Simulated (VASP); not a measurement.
# Ga2AsP (P1) in VASP: single point with PBE

Aim: the single point of Ga2AsP with PBE.

Program: VASP 6.6.1. These are calculated values, not measurements. Logs are shortened: lines on timing, memory, paths and dates and some standing lists are left out, and cuts for length are marked.

### 1 The cell of the first run

The typed cell holds 16 atoms: a = 7.863 Å, b = 7.863 Å, c = 5.553 Å, α = 90.00°, β = 90.00°, γ = 90.00°.

### 2 Single point, PBE

INCAR reads:

```
PREC = Accurate
ENCUT = 520
EDIFF = 1E-7
ISMEAR = -1
SIGMA = 0.026
LREAL = Auto
LASPH = T
NELM = 100
ALGO = Normal
ISIF = 2
LWAVE = F
LCHARG = T
GGA = PE
LELF = T
LVHAR = T
NBANDS = 86
```

KPOINTS reads:

```
regular mesh
0
Gamma
  2 2 2
```

POSCAR reads:

```
Ga2AsP
1.0
    7.8626560021      0.0000000000      0.0000000000
    0.0000000000      7.8626560021      0.0000000000
    0.0000000000      0.0000000000      5.5531814462
P Ga As
4 8 4
Direct
    0.0051711534      0.0073616345     -0.0085369082
   -0.0041600446      0.4905638755      0.0180262433
    0.5084931859     -0.0109754261      0.0015331752
    0.4963498338      0.4882090732     -0.0034074161
   -0.0059343815      0.2529268735      0.7573433429
    0.2615509313      0.0083662569      0.2326127847
   -0.0004643469      0.7481826750      0.7550938216
    0.2506700025      0.5089104749      0.2407731519
    0.5010092008      0.2460234811      0.7555625619
    0.7599220923     -0.0040289185      0.2456721455
    0.4954693425      0.7325730642      0.7541606628
    0.7433661092      0.4965200053      0.2502023414
    0.2459896503      0.2562069356      0.5087175752
    0.2469067704      0.7606022696      0.4890461488
    0.7512876054      0.2556557224      0.5063731533
    0.7481946302      0.7476003018      0.5006991086
```

Potentials or basis: VASP PAW PBE potentials, release 64 (P, Ga_d, As).

The run is started by

```sh
$ cat potpaw_PBE.64/P/POTCAR potpaw_PBE.64/Ga_d/POTCAR potpaw_PBE.64/As/POTCAR > POTCAR
$ mpirun -np 1 vasp_std > vasp.out
```

OUTCAR:

```text
PREC = Accurate
   ENCUT = 520
   EDIFF = 1E-7
   ISMEAR = -1
   LREAL = Auto
   LASPH = T
   NELM = 100
   ISIF = 2
   GGA = PE

 ion  position               nearest neighbor table
   1  0.005  0.007  0.991-   5 2.33  10 2.39   6 2.42   7 2.42
   2  0.996  0.491  0.018-   8 2.36   5 2.36  12 2.37   7 2.50
   3  0.508  0.989  0.002-   6 2.33  10 2.40   9 2.44  11 2.44
   4  0.496  0.488  0.997-   9 2.33  11 2.35   8 2.37  12 2.40
   5  0.994  0.253  0.757-   1 2.33  15 2.36   2 2.36  13 2.41
   6  0.262  0.008  0.233-   3 2.33  14 2.42   1 2.42  13 2.48
[... 8 lines left out ...]
  15  0.751  0.256  0.506-   5 2.36  12 2.37   9 2.41  10 2.50
  16  0.748  0.748  0.501-  10 2.41  12 2.42   7 2.43  11 2.44

  LATTYP: Found a simple tetragonal cell.
 ALAT       =     7.8626560021
 C/A-ratio  =     0.7062729750

  Lattice vectors:

 A1 = (   7.8626560021,   0.0000000000,   0.0000000000)
 A2 = (   0.0000000000,   7.8626560021,   0.0000000000)
 A3 = (   0.0000000000,   0.0000000000,   5.5531814462)

Analysis of symmetry for initial positions (statically):
=====================================================================
 Subroutine PRICEL returns:
 Original cell was already a primitive cell.

 Routine SETGRP: Setting up the symmetry group for a
 simple tetragonal supercell.

 Subroutine GETGRP returns: Found  1 space group operations
 (whereof  1 operations were pure point group operations)
 out of a pool of 16 trial point group operations.

The static configuration has the point symmetry C_1 .

Analysis of symmetry for dynamics (positions and initial velocities):
=====================================================================
 Subroutine PRICEL returns:
 Original cell was already a primitive cell.

 Routine SETGRP: Setting up the symmetry group for a
 simple tetragonal supercell.

 Subroutine GETGRP returns: Found  1 space group operations
 (whereof  1 operations were pure point group operations)
 out of a pool of 16 trial point group operations.

The dynamic configuration has the point symmetry C_1 .

 Subroutine INISYM returns: Found  1 space group operations
 (whereof  1 operations are pure point group operations),
 and found     1 'primitive' translations

----------------------------------------------------------------------------------------

                                     Primitive cell

  volume of cell :     343.3052

  direct lattice vectors                    reciprocal lattice vectors
     7.862656002  0.000000000  0.000000000     0.127183486  0.000000000  0.000000000
     0.000000000  7.862656002  0.000000000     0.000000000  0.127183486  0.000000000
     0.000000000  0.000000000  5.553181446     0.000000000  0.000000000  0.180076954

  length of vectors
     7.862656002  7.862656002  5.553181446     0.127183486  0.127183486  0.180076954

  position of ions in fractional coordinates (direct lattice)
     0.005171153  0.007361635  0.991463092
     0.995839955  0.490563876  0.018026243
     0.508493186  0.989024574  0.001533175
     0.496349834  0.488209073  0.996592584
     0.994065619  0.252926874  0.757343343
     0.261550931  0.008366257  0.232612785
[... 8 lines left out ...]
     0.751287605  0.255655722  0.506373153
     0.748194630  0.747600302  0.500699109

  ion indices of the primitive-cell ions
   primitive index   ion index
                 1           1
                 2           2
                 3           3
                 4           4
                 5           5
                 6           6
[... 8 lines left out ...]
                15          15
                16          16

----------------------------------------------------------------------------------------

 KPOINTS: regular mesh

Automatic generation of k-mesh.
 Grid dimensions read from file:
 generate k-points for:    2    2    2

 Generating k-lattice:

  Cartesian coordinates                     Fractional coordinates (reciprocal lattice)
     0.063591743  0.000000000  0.000000000     0.500000000  0.000000000  0.000000000
     0.000000000  0.063591743  0.000000000     0.000000000  0.500000000  0.000000000
     0.000000000  0.000000000  0.090038477     0.000000000  0.000000000  0.500000000

  Length of vectors
     0.063591743  0.063591743  0.090038477

  Shift w.r.t. Gamma in fractional coordinates (k-lattice)
     0.000000000  0.000000000  0.000000000

 Subroutine IBZKPT returns following result:
 ===========================================

 Found      8 irreducible k-points:

 Following reciprocal coordinates:
            Coordinates               Weight
  0.000000  0.000000  0.000000      1.000000
  0.500000  0.000000  0.000000      1.000000
  0.000000  0.500000  0.000000      1.000000
  0.500000  0.500000  0.000000      1.000000
  0.000000  0.000000  0.500000      1.000000
  0.500000  0.000000  0.500000      1.000000
  0.000000  0.500000  0.500000      1.000000
  0.500000  0.500000  0.500000      1.000000
   k-points           NKPTS =      8   k-points in BZ     NKDIM =      8   number of bands    NBANDS=     86
   number of dos      NEDOS =    301   number of ions     NIONS =     16
   total plane-waves  NPLWV = 151200
   dimension x,y,z NGX =    60 NGY =   60 NGZ =   42
   dimension x,y,z NGXF=   120 NGYF=  120 NGZF=   84
   ions per type =               4   8   4
   NGX,Y,Z   is equivalent  to a cutoff of  12.69, 12.69, 12.57 a.u.
   NGXF,Y,Z  is equivalent  to a cutoff of  25.37, 25.37, 25.15 a.u.
 SYSTEM =  unknown system
   PREC   = accura    normal or accurate (medium, high low for compatibility)
   ISTART =      0    job   : 0-new  1-cont  2-samecut
   ICHARG =      2    charge: 1-file 2-atom 10-const
   ISPIN  =      1    spin polarized calculation?
   LNONCOLLINEAR =      F non collinear calculations
   LSORBIT =      F    spin-orbit coupling
   LASPH  =      T    aspherical Exc in radial PAW
   ENCUT  =  520.0 eV  38.22 Ry    6.18 a.u.  14.62 14.62 10.33*2*pi/ulx,y,z
   NELM   =    100;   NELMIN=  2; NELMDL= -5     # of ELM steps
   EDIFF  = 0.1E-06   stopping-criterion for ELM
   LREAL  =      T    real-space projection
   EDIFFG = 0.1E-05   stopping-criterion for IOM
   NSW    =      0    number of steps for IOM
   IBRION =     -1    ionic relax: 0-MD 1-quasi-New 2-CG
   NFREE  =      0    steps in history (QN), initial steepest desc. (CG)
   ISIF   =      2    stress and relaxation
   ISYM   =      2    0-nonsym 1-usesym 2-fastsym
   POTIM  = 0.5000    time-step for ionic-motion
   TEBEG  =    0.0;   TEEND  =   0.0 temperature during run
   PSTRESS=    0.0 pullay stress
   NELECT =     144.0000    total number of electrons
   NUPDOWN=      -1.0000    fix difference up-down
   EMIN   =  10.00;   EMAX   =-10.00  energy-range for DOS
   EFERMI =   0.00;   METHOD = LEGACY
   ISMEAR =    -1;   SIGMA  =   0.03  broadening in eV -4-tet -1-fermi 0-gaus
   EFERMI_NEDOS =   21; number of points for ismear=-14 and -15
   IALGO  =     38    algorithm
   IMIX   =      4    mixing-type and parameters
     AMIX     =   0.40;   BMIX     =  1.00
     AMIX_MAG =   1.60;   BMIX_MAG =  1.00
  volume/ion in A,a.u.               =      21.46       144.80
  Fermi-wavevector in a.u.,A,eV,Ry     =   1.225469  2.315800 20.432866  1.501773
  Thomas-Fermi vector in A             =   2.360505
   LORBIT       =      0    0 simple, 1 ext, 2 COOP (PROOUT), +10 PAW based schemes
   GGA     = PE    functional components
   LHFCALC =     F    Hartree Fock is set to
   AEXX    =    0.0000 exact exchange contribution
   IVDW    =     0    specifies the selected vdW correction
   LEPSILON=     F    determine dielectric tensor
   LRPA    =     F    only Hartree local field effects (RPA)
 non-spin polarized calculation
  energy-cutoff  :      520.00
  volume of cell :      343.31
 maximum number of plane-waves:      9300
 NGX is ok and might be reduce to    60
   NGX = 29   NGY = 29   NGZ = 21

 number of electron     144.0000012 magnetization

 Free energy of the ion-electron system (eV)
  ---------------------------------------------------
  ext. energy  EPLUGINS =         0.00000000
  ---------------------------------------------------
  free energy    TOTEN  =       -68.55573944 eV

  energy without entropy =      -68.55573944  energy(sigma->0) =      -68.55573944

 E-fermi :   4.8429     XC(G=0):  -9.6920

 val. band max:        4.3217671277   @ k =   0.0000   0.0000   0.0000
 cond. band min:       5.3590967095   @ k =   0.0000   0.0000   0.0000
 fundamental gap:      1.0373295818
 Fermi energy:         4.8428785204

 k-point     1 :       0.0000    0.0000    0.0000
  band No.  band energies     occupation
      1     -10.5923      2.00000
      2     -10.5715      2.00000
      3     -10.5577      2.00000
      4     -10.5333      2.00000
      5     -10.5183      2.00000
      6     -10.5160      2.00000
[... 76 lines left out ...]
     83       7.4261      0.00000
     84       8.0296      0.00000

 k-point     2 :       0.5000    0.0000    0.0000
  band No.  band energies     occupation
      1     -10.5871      2.00000
      2     -10.5668      2.00000
      3     -10.5503      2.00000
      4     -10.5383      2.00000
      5     -10.5246      2.00000
      6     -10.5195      2.00000
[... 76 lines left out ...]
     83       7.6962      0.00000
     84       7.7851      0.00000

 k-point     3 :       0.0000    0.5000    0.0000
  band No.  band energies     occupation
      1     -10.5840      2.00000
      2     -10.5690      2.00000
      3     -10.5532      2.00000
      4     -10.5380      2.00000
      5     -10.5239      2.00000
      6     -10.5213      2.00000
[... 76 lines left out ...]
     83       7.6897      0.00000
     84       7.7985      0.00000

 k-point     4 :       0.5000    0.5000    0.0000
  band No.  band energies     occupation
      1     -10.5812      2.00000
      2     -10.5655      2.00000
      3     -10.5478      2.00000
      4     -10.5327      2.00000
      5     -10.5183      2.00000
      6     -10.5143      2.00000
[... 76 lines left out ...]
     83       8.8561      0.00000
     84       8.9057      0.00000

 k-point     5 :       0.0000    0.0000    0.5000
  band No.  band energies     occupation
      1     -10.5813      2.00000
      2     -10.5549      2.00000
      3     -10.5514      2.00000
      4     -10.5274      2.00000
      5     -10.5194      2.00000
      6     -10.5090      2.00000
[... 76 lines left out ...]
     83       8.7317      0.00000
     84       8.7595      0.00000

 k-point     6 :       0.5000    0.0000    0.5000
  band No.  band energies     occupation
      1     -10.5790      2.00000
      2     -10.5503      2.00000
      3     -10.5477      2.00000
      4     -10.5264      2.00000
      5     -10.5172      2.00000
      6     -10.5081      2.00000
[... 76 lines left out ...]
     83       8.4739      0.00000
     84       8.5138      0.00000

 k-point     7 :       0.0000    0.5000    0.5000
  band No.  band energies     occupation
      1     -10.5748      2.00000
      2     -10.5561      2.00000
      3     -10.5495      2.00000
      4     -10.5242      2.00000
      5     -10.5136      2.00000
      6     -10.5117      2.00000
[... 76 lines left out ...]
     83       8.3714      0.00000
     84       8.3934      0.00000

 k-point     8 :       0.5000    0.5000    0.5000
  band No.  band energies     occupation
      1     -10.5720      2.00000
      2     -10.5511      2.00000
      3     -10.5457      2.00000
      4     -10.5212      2.00000
      5     -10.5166      2.00000
      6     -10.5085      2.00000
[... 76 lines left out ...]
     83       9.5220      0.00000
     84       9.5798      0.00000
 [bands above 84 left out]

------------------------ aborting loop because EDIFF is reached ----------------------------------------

  FORCE on cell =-STRESS in cart. coord.  units (eV):
  Direction    XX          YY          ZZ          XY          YZ          ZX
  --------------------------------------------------------------------------------------
  -------------------------------------------------------------------------------------
  Total        7.5827434      6.4471807      4.8444067     -0.0190066     -0.6329409     -0.3906927
  in kB       35.3880414     30.0884634     22.6084487     -0.0887023     -2.9538835     -1.8233306
  external PRESSURE =      29.3616512 kB  Pullay stress =       0.0000000 kB

 VOLUME and BASIS-vectors are now :
 -----------------------------------------------------------------------------
  energy-cutoff  :      520.00
  volume of cell :      343.31
      direct lattice vectors                 reciprocal lattice vectors
     7.862656002  0.000000000  0.000000000     0.127183486  0.000000000  0.000000000
     0.000000000  7.862656002  0.000000000     0.000000000  0.127183486  0.000000000
     0.000000000  0.000000000  5.553181446     0.000000000  0.000000000  0.180076954

 POSITION                                       TOTAL-FORCE (eV/Angst)
 -----------------------------------------------------------------------------------
      0.04066      0.05788      5.50577         0.039443     -0.734089      0.330283
      7.82995      3.85714      0.10010         0.070872      0.768830     -0.718484
      3.99811      7.77636      0.00851         0.152457      0.194041     -0.407437
      3.90263      3.83862      5.53426         0.161574      0.307652      0.395068
      7.81600      1.98868      4.20567         0.404297      0.183005      0.382156
      2.05648      0.06578      1.29174        -0.433430      0.367873      0.052000
[... 8 lines left out ...]
      5.90712      2.01013      2.81198        -0.397176     -0.814166     -0.389649
      5.88280      5.87812      2.78047        -0.019979     -0.034557      0.158302
 -----------------------------------------------------------------------------------
    total drift:                                0.012096      0.001103      0.002867

  FREE ENERGIE OF THE ION-ELECTRON SYSTEM (eV)
  ---------------------------------------------------
  free  energy   TOTEN  =       -68.5557394434 eV

  energy  without entropy=      -68.5557394428  energy(sigma->0) =      -68.55573944
```

Wall time 4 min (1 thread of Intel Xeon Platinum 8559C (Emerald Rapids), shared host); peak memory 0.44 GiB.

Results:

```
Free energy            : -68.5557 eV
Pressure               : 2.9 GPa
Largest force          : 1.055 eV/Å
Band gap on the k mesh : 1.04 eV
```

Forces in eV/Å, atoms in the order of the input:
```
P    0.039 -0.734  0.330
P    0.071  0.769 -0.718
P    0.152  0.194 -0.407
P    0.162  0.308  0.395
Ga   0.404  0.183  0.382
Ga  -0.433  0.368  0.052
Ga  -0.001 -0.237  0.575
Ga  -0.120 -0.473  0.156
Ga  -0.217 -0.649  0.230
Ga  -0.125  0.428 -0.178
Ga  -0.007  0.640  0.086
Ga   0.031  0.352 -0.530
As   0.333 -0.022 -0.539
As   0.129 -0.276  0.398
As  -0.397 -0.814 -0.390
As  -0.020 -0.035  0.158
```

Stress tensor (GPa, compression positive):
```
 3.54 -0.01 -0.18
-0.01  3.01 -0.30
-0.18 -0.30  2.26
```

Caveat: the k points lie up to 0.57 Å⁻¹ apart; the atoms stand as in a frame of molecular dynamics; forces of over 1 eV/Å act on the atoms, so gaps and moduli don't describe the material at rest. A k mesh can miss the band edges.
